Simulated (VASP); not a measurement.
# Sn3Se (P4mm) in VASP: a series of runs, part 2 of 2

VASP 6.6.1.

## 3. Single point, PBE (all Sn atoms moved +0.312 Å, as atom 1 along Cartesian [0 1 0])

File INCAR:

```
SYSTEM = Sn3Se
ALGO = Normal
EDIFF = 1E-6
ENCUT = 520
GGA = PE
ISIF = 2
ISMEAR = 0
LASPH = .TRUE.
LCHARG = .FALSE.
LREAL = .FALSE.
LWAVE = .FALSE.
NBANDS = 32
NELM = 80
PREC = Accurate
SIGMA = 0.15
```

File KPOINTS:

```
k-points
0
G
  10 10 10
  0 0 0
```

File POSCAR:

```
Sn3Se
1.0
    4.7527271798      0.0000000000      0.0000000000
    0.0000000000      4.7527271798      0.0000000000
    0.0000000000      0.0000000000      4.7527271798
Sn Se
3 1
Direct
    0.0000000000      0.5657517228      0.5000000000
    0.5000000000      0.0657517228      0.5000000000
    0.5000000000      0.5657517228      0.0000000000
    0.0000000000      0.0000000000      0.0000000000
```

Potentials or basis: VASP PAW PBE potentials, release 64 (Sn_d, Se).

The run is started by

```bash
cat potpaw_PBE.64/Sn_d/POTCAR potpaw_PBE.64/Se/POTCAR > POTCAR
mpirun -np 1 vasp_std > vasp.out
```

OUTCAR:

```text
SYSTEM = Sn3Se
   EDIFF = 1E-6
   ENCUT = 520
   GGA = PE
   ISIF = 2
   ISMEAR = 0
   LASPH = .TRUE.
   LREAL = .FALSE.
   NELM = 80
   PREC = Accurate

 ion  position               nearest neighbor table
   1  0.000  0.566  0.500-   4 3.15   4 3.15   2 3.36   3 3.36   3 3.36   2 3.36   2 3.36   3 3.36
                             3 3.36   2 3.36
   2  0.500  0.066  0.500-   1 3.36   3 3.36   3 3.36   1 3.36   3 3.36   3 3.36   1 3.36   1 3.36

   3  0.500  0.566  0.000-   4 3.15   4 3.15   1 3.36   1 3.36   2 3.36   2 3.36   2 3.36   1 3.36
                             2 3.36   1 3.36
   4  0.000  0.000  0.000-   1 3.15   3 3.15   1 3.15   3 3.15

  LATTYP: Found a simple cubic cell.
 ALAT       =     4.7527271798

  Lattice vectors:

 A1 = (   4.7527271798,   0.0000000000,   0.0000000000)
 A2 = (   0.0000000000,   4.7527271798,   0.0000000000)
 A3 = (   0.0000000000,   0.0000000000,   4.7527271798)

Analysis of symmetry for initial positions (statically):
=====================================================================
 Subroutine PRICEL returns:
 Original cell was already a primitive cell.

 Routine SETGRP: Setting up the symmetry group for a
 simple cubic supercell.

 Subroutine GETGRP returns: Found  8 space group operations
 (whereof  8 operations were pure point group operations)
 out of a pool of 48 trial point group operations.

The static configuration has the point symmetry C_4v.

Analysis of symmetry for dynamics (positions and initial velocities):
=====================================================================
 Subroutine PRICEL returns:
 Original cell was already a primitive cell.

 Routine SETGRP: Setting up the symmetry group for a
 simple cubic supercell.

 Subroutine GETGRP returns: Found  8 space group operations
 (whereof  8 operations were pure point group operations)
 out of a pool of 48 trial point group operations.

The dynamic configuration has the point symmetry C_4v.

 Subroutine INISYM returns: Found  8 space group operations
[... 122 lines left out ...]
  volume/ion in A,a.u.               =      26.84       181.12
  Fermi-wavevector in a.u.,A,eV,Ry     =   1.251831  2.365618 21.321428  1.567081
  Thomas-Fermi vector in A             =   2.385760
   LORBIT       =      0    0 simple, 1 ext, 2 COOP (PROOUT), +10 PAW based schemes
   GGA     = PE    functional components
   LHFCALC =     F    Hartree Fock is set to
   AEXX    =    0.0000 exact exchange contribution
   IVDW    =     0    specifies the selected vdW correction
   LEPSILON=     F    determine dielectric tensor
   LRPA    =     F    only Hartree local field effects (RPA)
 non-spin polarized calculation
 Gauss-broadening in eV      SIGMA  =   0.15
  energy-cutoff  :      520.00
  volume of cell :      107.36
 maximum number of plane-waves:      2945
 NGX is ok and might be reduce to    36

 number of electron      48.0000002 magnetization

 Free energy of the ion-electron system (eV)
  ---------------------------------------------------
  ext. energy  EPLUGINS =         0.00000000
  ---------------------------------------------------
  free energy    TOTEN  =       -14.84385161 eV

  energy without entropy =      -14.81585230  energy(sigma->0) =      -14.82985196

 E-fermi :   7.1895     XC(G=0): -10.1273

 val. band max:        7.1881643797   @ k =   0.4000   0.0000   0.0000
 cond. band min:       7.1947535364   @ k =   0.1000   0.0000   0.5000
 fundamental gap:      0.0065891567
 Fermi energy:         7.1894932341

 k-point     1 :       0.0000    0.0000    0.0000
  band No.  band energies     occupation
      1     -14.6365      2.00000
      2     -14.6335      2.00000
      3     -14.6335      2.00000
      4     -14.6114      2.00000
      5     -14.6090      2.00000
      6     -14.5844      2.00000
[... 829 lines left out ...]
     31      11.2601      0.00000
     32      14.1539      0.00000

 [... further k-points ...]

------------------------ aborting loop because EDIFF is reached ----------------------------------------

  FORCE on cell =-STRESS in cart. coord.  units (eV):
  Direction    XX          YY          ZZ          XY          YZ          ZX
  --------------------------------------------------------------------------------------
  -------------------------------------------------------------------------------------
  Total        0.4025483     -0.0015323      0.4025483      0.0000000      0.0000000      0.0000000
  in kB        6.0075857     -0.0228677      6.0075857      0.0000000      0.0000000      0.0000000
  external PRESSURE =       3.9974346 kB  Pullay stress =       0.0000000 kB

 VOLUME and BASIS-vectors are now :
 -----------------------------------------------------------------------------
  energy-cutoff  :      520.00
  volume of cell :      107.36
      direct lattice vectors                 reciprocal lattice vectors
     4.752727180  0.000000000  0.000000000     0.210405513  0.000000000  0.000000000
     0.000000000  4.752727180  0.000000000     0.000000000  0.210405513  0.000000000
     0.000000000  0.000000000  4.752727180     0.000000000  0.000000000  0.210405513

 POSITION                                       TOTAL-FORCE (eV/Angst)
 -----------------------------------------------------------------------------------
      0.00000      2.68886      2.37636         0.000000     -0.099343     -0.000000
      2.37636      0.31250      2.37636        -0.000000      0.167112      0.000000
      2.37636      2.68886      0.00000         0.000000     -0.099343     -0.000000
      0.00000      0.00000      0.00000        -0.000000      0.031574      0.000000
 -----------------------------------------------------------------------------------
    total drift:                                0.000000      0.001806     -0.000008

  FREE ENERGIE OF THE ION-ELECTRON SYSTEM (eV)
  ---------------------------------------------------
  free  energy   TOTEN  =       -14.8438516150 eV

  energy  without entropy=      -14.8158523042  energy(sigma->0) =      -14.82985196
```

stdout:

```text
POSCAR found type information on POSCAR SnSe
 POSCAR found :  2 types and       4 ions
 scaLAPACK will be used
 LDA part: xc-table for (Slater+PW92), standard interpolation
 POSCAR, INCAR and KPOINTS ok, starting setup
 FFT: planning ... GRIDC
 FFT: planning ... GRID_SOFT
 FFT: planning ... GRID
 WAVECAR not read
 entering main loop
```

Wall time 4.1 min (1 thread of Intel Xeon Platinum 8375C at 2.90GHz (Ice Lake), shared host); peak memory 0.46 GiB.

What came out:

| Property | Result |
| --- | --- |
| Free energy | -14.8439 eV |
| Pressure | 0.4 GPa |
| Largest force | 0.167 eV/Å |
| Band gap on the k mesh | zero (bands 24 and 25 overlap by 2.41 eV) |

Forces in eV/Å, atoms in the order of the input:
```
Sn   0.000 -0.099  0.000
Sn   0.000  0.167  0.000
Sn   0.000 -0.099  0.000
Se   0.000  0.032  0.000
```

Stress tensor (GPa, compression positive):
```
0.60 0.00 0.00
0.00 0.00 0.00
0.00 0.00 0.60
```

Caveat: the cell differs from its parent crystal (all Sn atoms moved +0.312 Å, as atom 1 along Cartesian [0 1 0]); spin-orbit coupling is left out, which moves the levels of the heavy elements.
